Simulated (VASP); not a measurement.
Here is a VASP 6.6.1 calculation.

The input INCAR:

```
SYSTEM = Ta8HO20
ALGO = Normal ; EDIFF = 1E-6
ENCUT = 520 ; GGA = PS
GGA_COMPAT = .False. ; ISIF = 2
ISMEAR = -1 ; LASPH = .True.
LCHARG = .True. ; LELF = .True.
LREAL = .False. ; LVHAR = .True.
LWAVE = .False. ; NBANDS = 124
NELECT = 208.0 ; NELM = 120
PREC = Accurate ; SIGMA = 0.01
```

Contents of KPOINTS:

```
k-points
0
Gamma
  1 1 1
  0 0 0
```

The input POSCAR:

```
Ta8HO20
1.0
    0.0000000000     11.9846651800      3.5696847700
    5.7020527300      0.0000000000      3.5696847700
    5.7020527300     11.9846651800      0.0000000000
Ta O H
8 20 1
Direct
    0.1131971554      0.3781156952      0.7456429411
    0.6168746753      0.8956563598      0.2377260037
    0.3930518870      0.1038415684      0.7518260711
    0.8939656960      0.6112209930      0.2479850214
    0.2452395361      0.2379689574      0.3969899200
    0.7619760311      0.7629894352      0.8780067890
    0.2373917368      0.2493321931      0.1134269917
    0.7537837039      0.7620316548      0.5969429754
    0.3471412971      0.6526654730      0.5430770645
    0.7950465784      0.2131726992      0.0525663376
    0.1962634589      0.8039845266      0.9352603506
    0.6536032547      0.3468083306      0.4479859680
    0.4774577164      0.5272164302      0.1599110282
    0.9237806547      0.0789300132      0.6876714560
    0.0705534805      0.9309940595      0.3149195328
    0.5383872615      0.4627036556      0.8304145159
    0.3635992825      0.0088310820      0.3656263461
    1.0049567415      0.6484783319      0.7229630367
    0.0384977918      0.3961254593      0.2216625842
    0.6073289500      0.9617709456      0.6541379974
    0.1916089178      0.3000700716      0.5735172549
    0.7021010997      0.8122074033      0.0632118951
    0.3033441716      0.1878723120      0.9288386870
    0.8123583306      0.6981165004      0.4191827077
    0.2068099474      0.2014566346      0.7908260166
    0.7908549610      0.7992890898      0.2060479830
    0.2403907181      0.2535963182      0.2560199793
    0.7484218778      0.7614019154      0.7482591501
    0.1580769959      0.7886424535      0.5722302650
```

Potentials or basis: VASP PAW PBE potentials, release 64 (Ta_pv, O, H).

Launch:

```sh
$ cat potpaw_PBE.64/Ta_pv/POTCAR potpaw_PBE.64/O/POTCAR potpaw_PBE.64/H/POTCAR > POTCAR
$ mpirun -np 1 vasp_gam > vasp.out
```

**Question.** Predict the largest force.

**Answer.** 0.177 eV/Å.

Forces in eV/Å, atoms in the order of the input:
```
Ta   0.174 -0.029 -0.002
Ta   0.163  0.003  0.002
Ta  -0.097 -0.070  0.010
Ta  -0.101 -0.057 -0.010
Ta   0.109  0.003  0.030
Ta   0.050  0.059 -0.042
Ta  -0.104  0.044  0.014
Ta  -0.096  0.050 -0.014
O    0.034  0.048  0.016
O    0.081 -0.015 -0.013
O   -0.084 -0.013 -0.001
O   -0.034 -0.058 -0.003
O    0.026 -0.001 -0.014
O    0.094 -0.047  0.027
O   -0.083  0.053  0.004
O   -0.039  0.019 -0.006
O   -0.115  0.073 -0.059
O   -0.064  0.046 -0.020
O    0.118 -0.072 -0.026
O    0.107 -0.058  0.027
O   -0.126 -0.088 -0.001
O   -0.129 -0.083  0.002
O    0.128  0.076 -0.003
O    0.119  0.069  0.004
O   -0.044  0.087 -0.040
O   -0.026  0.056  0.036
O   -0.016 -0.041  0.003
O   -0.024 -0.059 -0.004
H   -0.019  0.005  0.081
```

Caveat: the k points lie up to 1.07 Å⁻¹ apart, too coarse for converged energies, forces and pressures; the cell carries a net charge on a neutralising background, which shifts energy and pressure; the PAW data sets were made with another functional, which shifts forces and pressure a little.

Cost: the PBEsol single point behind this (29 atoms in its input) took 5.3 min of wall time on one MPI rank of Intel Xeon 8481C. The host was shared, so the time is rough.
